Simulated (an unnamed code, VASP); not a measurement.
**Ni: VASP beside the unnamed code**

```xyz
1
Lattice="0.0000 1.7619 1.7619 1.7619 0.0000 1.7619 1.7619 1.7619 0.0000" Properties=species:S:1:pos:R:3 pbc="T T T"
Ni    0.0000    0.0000    0.0000
```

Alike in both runs: task relaxation of cell and atoms; functional r2SCAN; dispersion rVV10; k mesh 15 × 15 × 15; occupations fermi-dirac, width 0.05 eV; collinear spin.

|  | VASP | unnamed code |
| --- | --- | --- |
| version | VASP 6.6.1 | unnamed code |
| potentials or method | VASP PAW PBE potentials, release 64 (Ni), cutoff 600 eV | plane waves, PAW |
| valence electrons in the cell | 10 | 18 |

The unnamed code gave:

| Item | Value |
| --- | --- |
| net moment per atom (μB) | 0.71 |
| size of the moment on the site where the two differ most (μB) | 0.77 |
| relaxed volume (Å³/atom) | 10.39 |
| relaxed length of the cell vector where the two differ most in proportion (Å) | 2.449 |

Q: Which values does VASP return?

A: net moment per atom (μB): 0.69; size of the moment on the site where the two differ most (μB): 0.71; relaxed volume (Å³/atom): 10.41; relaxed length of the cell vector where the two differ most in proportion (Å): 2.451.

VASP's potentials were made for PBE, not for r2SCAN. Site moments also hang on the region over which each program counts them. VASP's potentials hold 10 valence electrons a cell and the unnamed code's 18, so a difference there can come from the potentials and not from the codes.
